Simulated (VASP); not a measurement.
# BiAs (Fmm2) in VASP: single point with PBE

Aim: the single point of BiAs with PBE.

All numbers are computed with VASP 6.6.1; they aren't measurements. Logs are shortened: lines on timing, memory, paths and dates and some standing lists are left out, and cuts for length are marked.

**1. The cell of the first run**

It takes space group Fmm2 (No. 42, orthorhombic). The conventional cell has a = 5.920 Å, b = 12.379 Å, c = 6.211 Å, α = 90.00°, β = 90.00°, γ = 90.00°. Bi (site symmetry m) has 5 As at 2.80 to 3.45 Å and 1 Bi at 3.30 Å within 3.7 Å. As (site symmetry m) has 1 As at 2.67 Å and 5 Bi at 2.80 to 3.45 Å within 3.5 Å.

The cell was generated, and may not be a known phase.

**2. Single point, PBE**

INCAR reads:

```
ALGO = Normal ; EDIFF = 1E-6
ENCUT = 500 ; GGA = PE
GGA_COMPAT = F ; ISIF = 2
ISMEAR = 0 ; LASPH = T
LCHARG = F ; LREAL = F
LWAVE = F ; NBANDS = 28
NELM = 120 ; PREC = Accurate
SIGMA = 0.1
```

KPOINTS reads:

```
k-points
0
Gamma
  4 4 4
```

POSCAR reads:

```
BiAs
1.0
    0.0000000000      6.1893623987      3.1055893298
    2.9602257657      0.0000000000      3.1055893298
    2.9602257657      6.1893623987      0.0000000000
Bi As
2 2
Direct
    0.0625995061      0.3294044535      0.6705955465
    0.3294044535      0.0625995061      0.9374004939
    0.5358375757      0.7513533047      0.2486466953
    0.7513533047      0.5358375757      0.4641624243
```

Potentials or basis: VASP PAW PBE potentials, release 64 (Bi_d, As).

On the command line:

```sh
cat potpaw_PBE.64/Bi_d/POTCAR potpaw_PBE.64/As/POTCAR > POTCAR
mpirun -np 1 vasp_std > vasp.out
```

OUTCAR:

```text
EDIFF = 1E-6
   ENCUT = 500
   GGA = PE
   ISIF = 2
   ISMEAR = 0
   LASPH = T
   LREAL = F
   NELM = 120
   PREC = Accurate

 ion  position               nearest neighbor table
   1  0.063  0.329  0.671-   3 2.80   3 2.99   3 2.99   4 3.22   2 3.30
   2  0.329  0.063  0.937-   4 2.80   4 2.99   4 2.99   3 3.22   1 3.30
   3  0.536  0.751  0.249-   4 2.67   1 2.80   1 2.99   1 2.99   2 3.22
   4  0.751  0.536  0.464-   3 2.67   2 2.80   2 2.99   2 2.99   1 3.22

  LATTYP: Found a face centered orthorhombic cell.
 ALAT       =     5.9204515314
 B/A-ratio  =     1.0491055668
 C/A-ratio  =     2.0908413373

  Lattice vectors:

 A1 = (   0.0000000000,   6.1893623987,   3.1055893298)
 A2 = (  -2.9602257657,   6.1893623987,   0.0000000000)
 A3 = (  -2.9602257657,   0.0000000000,   3.1055893298)

Analysis of symmetry for initial positions (statically):
=====================================================================
 Subroutine PRICEL returns:
 Original cell was already a primitive cell.

 Routine SETGRP: Setting up the symmetry group for a
 face centered orthorhombic supercell.

 Subroutine GETGRP returns: Found  4 space group operations
 (whereof  4 operations were pure point group operations)
 out of a pool of  8 trial point group operations.

The static configuration has the point symmetry C_2v.

Analysis of symmetry for dynamics (positions and initial velocities):
=====================================================================
 Subroutine PRICEL returns:
 Original cell was already a primitive cell.

 Routine SETGRP: Setting up the symmetry group for a
 face centered orthorhombic supercell.

 Subroutine GETGRP returns: Found  4 space group operations
 (whereof  4 operations were pure point group operations)
 out of a pool of  8 trial point group operations.

The dynamic configuration has the point symmetry C_2v.

 Subroutine INISYM returns: Found  4 space group operations
 (whereof  4 operations are pure point group operations),
 and found     1 'primitive' translations

----------------------------------------------------------------------------------------

                                     Primitive cell

  volume of cell :     113.8007

  direct lattice vectors                    reciprocal lattice vectors
     0.000000000  6.189362399  3.105589330    -0.168906036  0.080783765  0.161000038
[... 82 lines left out ...]
   NELM   =    120;   NELMIN=  2; NELMDL= -5     # of ELM steps
   EDIFF  = 0.1E-05   stopping-criterion for ELM
   LREAL  =      F    real-space projection
   EDIFFG = 0.1E-04   stopping-criterion for IOM
   NSW    =      0    number of steps for IOM
   IBRION =     -1    ionic relax: 0-MD 1-quasi-New 2-CG
   NFREE  =      0    steps in history (QN), initial steepest desc. (CG)
   ISIF   =      2    stress and relaxation
   ISYM   =      2    0-nonsym 1-usesym 2-fastsym
   POTIM  = 0.5000    time-step for ionic-motion
   TEBEG  =    0.0;   TEEND  =   0.0 temperature during run
   PSTRESS=    0.0 pullay stress
   NELECT =      40.0000    total number of electrons
   NUPDOWN=      -1.0000    fix difference up-down
   EMIN   =  10.00;   EMAX   =-10.00  energy-range for DOS
   EFERMI =   0.00;   METHOD = LEGACY
   ISMEAR =     0;   SIGMA  =   0.10  broadening in eV -4-tet -1-fermi 0-gaus
   EFERMI_NEDOS =   21; number of points for ismear=-14 and -15
   IALGO  =     38    algorithm
   IMIX   =      4    mixing-type and parameters
     AMIX     =   0.40;   BMIX     =  1.00
     AMIX_MAG =   1.60;   BMIX_MAG =  1.00
  volume/ion in A,a.u.               =      28.45       191.99
  Fermi-wavevector in a.u.,A,eV,Ry     =   1.155349  2.183293 18.161486  1.334832
  Thomas-Fermi vector in A             =   2.291978
   LORBIT       =      0    0 simple, 1 ext, 2 COOP (PROOUT), +10 PAW based schemes
   GGA     = PE    functional components
   LHFCALC =     F    Hartree Fock is set to
   AEXX    =    0.0000 exact exchange contribution
   IVDW    =     0    specifies the selected vdW correction
   LEPSILON=     F    determine dielectric tensor
   LRPA    =     F    only Hartree local field effects (RPA)
 non-spin polarized calculation
 Gauss-broadening in eV      SIGMA  =   0.10
  energy-cutoff  :      500.00
  volume of cell :      113.80
 maximum number of plane-waves:      2930
 NGX is ok and might be reduce to    54

 number of electron      40.0000005 magnetization

 Free energy of the ion-electron system (eV)
  ---------------------------------------------------
  ext. energy  EPLUGINS =         0.00000000
  ---------------------------------------------------
  free energy    TOTEN  =       -16.90694258 eV

  energy without entropy =      -16.89556882  energy(sigma->0) =      -16.90125570

 E-fermi :   5.8518     XC(G=0):  -9.7269

 val. band max:        5.7998378946   @ k =  -0.2500   0.2500   0.0000
 cond. band min:       5.8975435536   @ k =   0.5000   0.0000   0.2500
 fundamental gap:      0.0977056590
 Fermi energy:         5.8518046775

 k-point     1 :       0.0000    0.0000    0.0000
  band No.  band energies     occupation
      1     -17.1008      2.00000
      2     -17.0778      2.00000
      3     -17.0757      2.00000
      4     -17.0749      2.00000
      5     -17.0677      2.00000
      6     -17.0515      2.00000
[... 547 lines left out ...]
     27      12.3087      0.00000
     28      12.4432      0.00000

------------------------ aborting loop because EDIFF is reached ----------------------------------------

  FORCE on cell =-STRESS in cart. coord.  units (eV):
  Direction    XX          YY          ZZ          XY          YZ          ZX
  --------------------------------------------------------------------------------------
  -------------------------------------------------------------------------------------
  Total        0.7457312     -0.7299724      0.1389562      0.0000000      0.0000000      0.0000000
  in kB       10.4990044    -10.2771399      1.9563370      0.0000000      0.0000000      0.0000000
  external PRESSURE =       0.7260672 kB  Pullay stress =       0.0000000 kB

 VOLUME and BASIS-vectors are now :
 -----------------------------------------------------------------------------
  energy-cutoff  :      500.00
  volume of cell :      113.80
      direct lattice vectors                 reciprocal lattice vectors
     0.000000000  6.189362399  3.105589330    -0.168906036  0.080783765  0.161000038
     2.960225766  0.000000000  3.105589330     0.168906036 -0.080783765  0.161000038
     2.960225766  6.189362399  0.000000000     0.168906036  0.080783765 -0.161000038

 POSITION                                       TOTAL-FORCE (eV/Angst)
 -----------------------------------------------------------------------------------
      2.96023      4.53801      1.21740         0.000000     -0.148326      0.035033
      2.96023      7.84071      1.21740         0.000000      0.148326      0.035033
      2.96023      4.85546      3.99749         0.000000      0.034033     -0.035033
      2.96023      7.52327      3.99749         0.000000     -0.034033     -0.035033
 -----------------------------------------------------------------------------------
    total drift:                                0.000020     -0.000017     -0.000061

  FREE ENERGIE OF THE ION-ELECTRON SYSTEM (eV)
  ---------------------------------------------------
  free  energy   TOTEN  =       -16.9069425836 eV

  energy  without entropy=      -16.8955688215  energy(sigma->0) =      -16.90125570
```

stdout:

```text
POSCAR found type information on POSCAR BiAs
 POSCAR found :  2 types and       4 ions
 scaLAPACK will be used
 LDA part: xc-table for (Slater+PW92), standard interpolation
 POSCAR, INCAR and KPOINTS ok, starting setup
 FFT: planning ... GRIDC
 FFT: planning ... GRID_SOFT
 FFT: planning ... GRID
 WAVECAR not read
 entering main loop
```

Run time: 72 s. Hardware: 1 thread of Intel Xeon (Emerald Rapids), shared host; peak memory 0.29 GiB.

What came out:

```yaml
Free_energy: -16.9069 eV
Pressure: 0.1 GPa
Largest_force: 0.152 eV/Å
Band_gap_on_the_k_mesh: zero (bands 20 and 21 overlap by 2.14 eV)
```

Forces in eV/Å, atoms in the order of the input:
```
Bi   0.000 -0.148  0.035
Bi   0.000  0.148  0.035
As   0.000  0.034 -0.035
As   0.000 -0.034 -0.035
```

Levels at points of the mesh, in eV from the Fermi level:
| k point | band 18 | band 19 | band 20 | band 21 | band 22 | band 23 |
| --- | --- | --- | --- | --- | --- | --- |
| (0.00, 0.00, 0.00) | -2.60 | -2.21 | 1.22 | 2.27 | 2.61 | 3.14 |
| (0.50, 0.00, 0.00) | -1.09 | -0.90 | -0.35 | 0.44 | 0.60 | 1.15 |
| (0.50, 0.50, 0.00) | -3.45 | -3.29 | -0.46 | 0.62 | 2.64 | 4.79 |
| (0.50, 0.00, 0.50) | -1.99 | -1.72 | -1.19 | -0.83 | 2.08 | 3.36 |
| (0.00, 0.50, 0.50) | -3.50 | -3.26 | -0.31 | 0.28 | 2.44 | 3.89 |

Caveat: the k points lie up to 0.39 Å⁻¹ apart, too coarse for converged energies and pressures of a metal; spin-orbit coupling is left out, which moves the levels of the heavy elements.

The gap in the log of VASP goes by the Fermi energy; the results here count the filled bands.